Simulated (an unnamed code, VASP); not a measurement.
# ScF6: VASP beside the unnamed code

```
Sc F
1.0
     0.00000    3.33317    3.33317
     3.33317    0.00000    3.33317
     3.33317    3.33317    0.00000
Sc F
1 6
Direct
  0.00000 0.00000 0.00000
  0.50000 0.50000 0.00000
  0.50000 0.00000 0.50000
  0.00000 0.00000 0.50000
  0.00000 0.50000 0.00000
  0.00000 0.50000 0.50000
  0.50000 0.00000 0.00000
```

Change from the starting cell: species swapped into the Zn6Mo type (Fm-3m, No. 225).

Alike in both runs: functional PBE; k mesh 4 × 4 × 4; occupations gaussian, width 0.2 eV; no spin polarisation.

The unnamed code relaxed the structure, and its values are those at the end. VASP's run is a single point on that final structure, the one shown.

```csv
,VASP,unnamed code
version,VASP 6.6.1,unnamed code
potentials or method,"VASP PAW PBE potentials, release 64 (Sc_sv, F)","scalar-relativistic, plane waves, PAW"
plane-wave cutoff (eV),600,420
valence electrons in the cell,53,53
```

|  | VASP | unnamed code | unnamed code less VASP |
| --- | --- | --- | --- |
| gap on the k mesh at the Fermi level (eV) | none | none | - |
| pressure (GPa) | -0.3 | 0.0 | +0.25 |

A gap of «none» marks a metal or a gap that the smearing closes. With one functional, cell and mesh, what is left measures potentials, basis and numerics.

The k mesh is coarse, so the values compare programs but aren't converged.

Cost of the runs:

|  | VASP | unnamed code |
| --- | --- | --- |
| wall time | not given | 4.3 s |
| run on | 1 core | 1 thread |
| processor | Intel Xeon 8259CL | AMD EPYC 9R45 (Zen 5) |
| launch command | `mpirun -np 1 vasp_std > vasp.out` | `dft run input.yaml --threads 1 --pin off --max-ram 2560MiB --backend cpu --events-out ev --progress --plain --runs-dir out` |

Each time is that of a single run on a shared host, so it is rough. The unnamed code's time covers its whole relaxation, of 7 steps. The unnamed code was a development build.
